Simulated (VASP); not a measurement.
A run of VASP 6.6.1 is set up as follows.

The input POSCAR:

```
SiO
1.0
    2.8069700000      0.0000000000      0.0000000000
    0.0000000000      2.8069700000      0.0000000000
    0.0000000000      0.0000000000      2.8069700000
Si O
1 1
Direct
    0.0000000000      0.0000000000      0.0000000000
    0.5000000000      0.5000000000      0.5000000000
```

Contents of INCAR.step1:

```
SYSTEM = SiO
PREC     = Accurate       ! precision mode
ENCUT    = 520            ! plane-wave cutoff, eV
EDIFF    = 1E-5           ! SCF threshold, eV
ISMEAR   = -1             ! smearing method
SIGMA    = 0.05           ! smearing width, eV
LREAL    = .False.        ! projectors in reciprocal space
LASPH    = .True.         ! aspherical terms in the spheres
NELM     = 60             ! most SCF steps
ALGO     = Normal         ! electronic algorithm
ISIF     = 2              ! what is computed and relaxed
LWAVE    = .True.         ! write WAVECAR
LCHARG   = .False.        ! write CHGCAR
NBANDS   = 12             ! bands
GGA      = PE             ! functional
```

The input INCAR.step2:

```
SYSTEM = SiO
PREC     = Accurate       ! precision mode
ENCUT    = 520            ! plane-wave cutoff, eV
EDIFF    = 1E-6           ! SCF threshold, eV
ISMEAR   = -1             ! smearing method
SIGMA    = 0.05           ! smearing width, eV
LREAL    = .False.        ! projectors in reciprocal space
LASPH    = .True.         ! aspherical terms in the spheres
NELM     = 60             ! most SCF steps
ALGO     = Normal         ! electronic algorithm
ISIF     = 2              ! what is computed and relaxed
LWAVE    = .False.        ! write WAVECAR
LCHARG   = .False.        ! write CHGCAR
GGA      = PE             ! functional
LHFCALC  = .True.         ! exact exchange
AEXX     = 0.1            ! exact-exchange fraction
HFSCREEN = 0.2078699      ! screening, 1/A
PRECFOCK = Normal       
NBANDS   = 12             ! bands
ISTART   = 1
```

KPOINTS

```
Automatic mesh
0
Gamma
  5 5 5
  0 0 0
```

Potentials or basis: VASP PAW PBE potentials, release 64 (Si, O).

Launch:

```bash
$ cat potpaw_PBE.64/Si/POTCAR potpaw_PBE.64/O/POTCAR > POTCAR
$ cp INCAR.step1 INCAR
$ mpirun -np 1 vasp_std > vasp.out
$ cp INCAR.step2 INCAR
$ mpirun -np 1 vasp_std > vasp.out
```

Q: What does it give for the pressure?

A: 0.6 GPa.

Q: What does it give for the band gap on the k mesh?

A: 0.53 eV (least direct gap 1.98 eV).

Caveat: the k points lie up to 0.45 Å⁻¹ apart; the PAW data sets were made with another functional, which shifts forces and pressure a little; an odd mesh through Γ misses points on the zone boundary, where band edges can lie.

Timing: the VASP run behind this (2 atoms in its input) took 56 s on one MPI rank of Intel Xeon 8481C. The host was shared with other jobs.
